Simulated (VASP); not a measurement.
Al5Ga3As5P3: single point with HSE06

Crystal: Al5Ga3As5P3.

```
CELL_PARAMETERS angstrom
11.17772 0.00000 0.00000
0.00000 11.17772 0.00000
0.00000 0.00000 11.17772
ATOMIC_POSITIONS crystal
Al 0.00481 0.99734 0.00284
Al 0.00159 0.99958 0.49835
Al 0.99847 0.50401 0.00292
Al 0.49627 0.99687 0.00299
Al 0.24911 0.25081 0.00605
Al 0.25587 0.74995 0.49845
Al 0.74889 0.25048 0.49817
Al 0.75598 0.74996 0.99988
Al 0.74892 0.74979 0.49896
Al 0.25219 0.00404 0.24742
Al 0.24919 0.99247 0.75034
Al 0.75229 0.99587 0.24579
Al 0.74867 0.00117 0.75121
Al 0.75257 0.50532 0.75459
Al 0.00089 0.25018 0.24238
Al 0.00148 0.24987 0.75043
Al 0.00199 0.74958 0.24344
Al 0.49238 0.24997 0.25009
Al 0.49591 0.25342 0.74736
Al 0.49295 0.74910 0.24941
Ga 0.00226 0.50070 0.49911
Ga 0.49302 0.00097 0.49915
Ga 0.49652 0.49783 0.00361
Ga 0.49384 0.50076 0.49904
Ga 0.25561 0.25051 0.49880
Ga 0.24616 0.75240 0.00328
Ga 0.75249 0.25364 0.00378
Ga 0.25191 0.50462 0.24704
Ga 0.25250 0.49682 0.74800
Ga 0.75161 0.49640 0.24783
Ga 0.00264 0.74972 0.75778
Ga 0.49665 0.75360 0.74786
P 0.12627 0.12450 0.12476
P 0.12585 0.62545 0.12397
P 0.37242 0.37616 0.12671
P 0.37414 0.37594 0.62265
P 0.37181 0.87490 0.12602
P 0.37411 0.87491 0.62371
P 0.87652 0.37690 0.12420
P 0.87828 0.87423 0.12318
P 0.37334 0.12509 0.37448
P 0.37391 0.62441 0.37382
P 0.87766 0.62650 0.87774
P 0.12578 0.87404 0.87793
As 0.12822 0.12420 0.62458
As 0.12739 0.62646 0.62611
As 0.62359 0.12557 0.12603
As 0.62210 0.12551 0.62393
As 0.62530 0.62547 0.12523
As 0.62233 0.62517 0.62527
As 0.87477 0.37656 0.62565
As 0.87661 0.87394 0.62748
As 0.37233 0.12452 0.87563
As 0.37297 0.62628 0.87605
As 0.87582 0.12520 0.37135
As 0.87675 0.12446 0.87826
As 0.87624 0.62518 0.37210
As 0.12730 0.37480 0.37155
As 0.12496 0.37631 0.87780
As 0.12798 0.87449 0.37191
As 0.62110 0.37509 0.37348
As 0.62444 0.37598 0.87606
As 0.62136 0.87536 0.37344
As 0.62466 0.87413 0.87686
```

- Program: VASP 6.6.1
- Task: single point
- Functional: HSE06
- Potentials or basis: VASP PAW PBE potentials, release 64 (Al, Ga_d, P, As)
- Cutoff: 520 eV
- k mesh: 1 × 1 × 1
- Occupations: fermi-dirac, width 0.05 eV
- Spin: no spin polarisation

| Item | Value |
| --- | --- |
| Pressure | 0.7 GPa |
| Largest force | 0.103 eV/Å |
| Band gap on the k mesh | 2.01 eV |

Forces in eV/Å, atoms in the order of the input:
```
Al  -0.012  0.033 -0.007
Al  -0.001 -0.005  0.024
Al   0.021 -0.017 -0.011
Al   0.034  0.035 -0.004
Al  -0.003 -0.019 -0.041
Al  -0.034 -0.007  0.023
Al  -0.009  0.006  0.010
Al  -0.026 -0.003  0.016
Al   0.007  0.020  0.033
Al  -0.012 -0.027  0.029
Al   0.027  0.071  0.024
Al  -0.016  0.043  0.028
Al   0.018 -0.020  0.007
Al  -0.019 -0.034 -0.018
Al   0.010 -0.002  0.042
Al  -0.003 -0.002  0.027
Al   0.013  0.007  0.043
Al   0.055 -0.004  0.017
Al   0.026 -0.015  0.020
Al   0.062  0.017  0.014
Ga  -0.016  0.000  0.002
Ga   0.039 -0.010 -0.009
Ga   0.025  0.023 -0.033
Ga   0.044 -0.010 -0.014
Ga  -0.051 -0.018 -0.020
Ga   0.038 -0.013 -0.024
Ga  -0.024 -0.042 -0.046
Ga  -0.029 -0.052  0.012
Ga  -0.022  0.020  0.006
Ga  -0.009  0.029 -0.001
Ga  -0.034 -0.010 -0.046
Ga   0.012 -0.019  0.015
P   -0.006 -0.005 -0.007
P   -0.094  0.039  0.012
P   -0.011 -0.075  0.019
P    0.071 -0.054  0.051
P    0.002  0.034  0.020
P   -0.065  0.004  0.005
P    0.077 -0.013 -0.008
P    0.001 -0.027 -0.032
P    0.009  0.025 -0.099
P   -0.018  0.098 -0.009
P   -0.036 -0.016  0.048
P   -0.020  0.054  0.013
As  -0.049 -0.043  0.021
As   0.036  0.043 -0.046
As  -0.057 -0.055  0.025
As   0.003  0.038  0.017
As  -0.019  0.065 -0.008
As   0.069  0.000 -0.003
As  -0.034 -0.032  0.039
As  -0.044  0.044 -0.061
As  -0.005 -0.028  0.005
As   0.014  0.000  0.017
As   0.006 -0.017 -0.007
As   0.044 -0.017 -0.030
As  -0.001  0.062 -0.023
As  -0.003  0.004 -0.027
As  -0.035 -0.037  0.035
As  -0.006  0.001 -0.023
As   0.011 -0.062  0.030
As   0.009  0.032 -0.068
As   0.026 -0.056 -0.031
As   0.013  0.020  0.005
```

Levels at points of the mesh, in eV from the valence-band top:
```
           k point  band 184  band 185  band 186  band 187  band 188  band 189  band 190  band 191  band 192  band 193
(0.00, 0.00, 0.00)     -0.84     -0.79     -0.02     -0.02      0.00      2.01      2.08      2.22      2.40      2.42
```

Wall time 9.2 min on 1 × NVIDIA H100 80GB with 1 thread of Intel Xeon 8481C (shared host), peak memory 1.7 GiB.

Caveat: the k points lie up to 0.56 Å⁻¹ apart; the PAW data sets were made with another functional, which shifts forces and pressure a little. A k mesh can miss the band edges.
